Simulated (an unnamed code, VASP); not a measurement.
**KCl: VASP beside the unnamed code**

```
K Cl
1.0
     0.00000   -3.26427   -3.04082
    -3.26427    0.00000   -3.04082
     3.26427    3.26427   -6.08164
K Cl
2 2
Direct
  0.00000 0.00000 0.00000
  0.50000 0.50000 0.50000
  0.75000 0.75000 0.75000
  0.25000 0.25000 0.25000
```

Change from the starting cell: mode 4 frozen in at +0.000 Å, strain +e along z and -e/2 along x and y -0.0467.

Alike in both runs: task single point; functional PBE; k mesh 6 × 6 × 6; occupations gaussian, width 0.05 eV; no spin polarisation.

|  | VASP | unnamed code |
| --- | --- | --- |
| version | VASP 6.6.1 | unnamed code |
| potentials or method | VASP PAW PBE potentials, release 64 (K_sv, Cl) | scalar-relativistic, plane waves, PAW |
| plane-wave cutoff (eV) | 520 | 420 |
| valence electrons in the cell | 32 | 32 |

|  | VASP | unnamed code | unnamed code less VASP |
| --- | --- | --- | --- |
| gap on the k mesh at the Fermi level (eV) | 5.01 | 5.01 | +0.002 |
| least direct gap on the mesh (eV) | 5.01 | 5.01 | +0.002 |
| pressure (GPa) | 0.3 | 0.3 | -0.01 |
| traceless stress, the component that is largest in VASP (GPa) | 1.72 | 1.69 | -0.033 |

The functional is the same, so the differences come from potentials, cutoffs and numerics.

How long it took:

|  | VASP | unnamed code |
| --- | --- | --- |
| wall time | not given | 25 s |
| run on | 1 core | 1 thread |
| processor | Intel Xeon Platinum 8488C (Sapphire Rapids) | Arm Neoverse N1 |
| launch command | `mpirun -np 1 vasp_std > vasp.out` | `dft run input.yaml --threads 1 --pin off --max-ram 2048MiB --backend cpu --events-out ev --progress --plain --runs-dir out` |

Each run was timed once on a shared host, so it is rough. A run may also have computed things that aren't shown. The unnamed code was a development build. These times show the scale of the cost.
